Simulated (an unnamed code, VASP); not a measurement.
# BN in VASP and in the unnamed code

File POSCAR:

```
BN
1.0
    0.0000000000      1.9606535414      1.5293097623
    1.9606535414      0.0000000000      1.5293097623
    1.9606535414      1.9606535414      0.0000000000
B N
1 1
Direct
    0.0000000000      0.0000000000      0.0000000000
    0.7500000000      0.7500000000      0.7500000000
```

The input INCAR.step1:

```
SYSTEM = BN
ALGO = Normal ; EDIFF = 1E-5
ENCUT = 1460 ; GGA = PE
GGA_COMPAT = .FALSE. ; ISMEAR = 0
LASPH = .TRUE. ; LCHARG = .FALSE.
LREAL = .FALSE. ; LWAVE = .TRUE.
NBANDS = 11 ; NELM = 120
PREC = Accurate ; SIGMA = 0.05
```

File INCAR.step2:

```
SYSTEM = BN
ALGO = Normal ; EDIFF = 1E-6
ENCUT = 1460 ; GGA_COMPAT = .FALSE.
ISIF = 2 ; ISMEAR = 0
ISTART = 1 ; LASPH = .TRUE.
LCHARG = .FALSE. ; LMIXTAU = .TRUE.
LREAL = .FALSE. ; LWAVE = .FALSE.
METAGGA = R2SCAN ; NBANDS = 11
NELM = 120 ; PREC = Accurate
SIGMA = 0.05
```

The input KPOINTS:

```
k-points
0
G
  12 12 12
  0 0 0
```

Input for the unnamed code:

```yaml
crystal:
  lattice:
    - [0.0, 1.9606535414, 1.5293097623]
    - [1.9606535414, 0.0, 1.5293097623]
    - [1.9606535414, 1.9606535414, 0.0]
  atoms:
    - { symbol: B, position: [0.0, 0.0, 0.0] }
    - { symbol: "N", position: [0.75, 0.75, 0.75] }
basis:
  ecutwfc: 500
kpoints:
  mp_grid: { grid: [12, 12, 12] }
hamiltonian:
  xc: r2scan
scf:
  occupations: { method: gaussian, width: 0.05 }
output:
  forces: true
  stress: true
  eigenvalues: true
```

Alike in both runs: task single point; functional r2SCAN; k mesh 12 × 12 × 12; occupations gaussian, width 0.05 eV; no spin polarisation.

|  | VASP | unnamed code |
| --- | --- | --- |
| version | VASP 6.6.1 | unnamed code |
| potentials or method | VASP PAW PBE potentials, release 64 (B_h, N_h) | scalar-relativistic, plane waves, PAW |
| plane-wave cutoff (eV) | 1460 | 500 |
| valence electrons in the cell | 8 | 8 |

VASP gave:

```
gap on the k mesh at the Fermi level (eV)                     : 1.78
least direct gap on the mesh (eV)                             : 7.85
pressure (GPa)                                                : -2.1
traceless stress, the component that is largest in VASP (GPa) : 74.98
```

Problem. What did the unnamed code give for the same quantities?

Solution. gap on the k mesh at the Fermi level (eV): 1.80; least direct gap on the mesh (eV): 7.87; pressure (GPa): -1.8; traceless stress, the component that is largest in VASP (GPa): 74.79.

VASP's potentials were made for PBE, not for r2SCAN. The functional is the same, so the differences come from potentials, cutoffs and numerics.

Time and hardware:

- unnamed code: 2 s of wall time on 1 thread of an Intel Xeon 6975P-C (Granite Rapids), started by `dft run input.yaml --threads 1 --pin off --max-ram 2560MiB --backend cpu --events-out ev --progress --plain --runs-dir out`.

Each run was timed once on a shared host, so it is rough. A run may also have computed things that aren't shown. The unnamed code was a development build. These times show the scale of the cost.
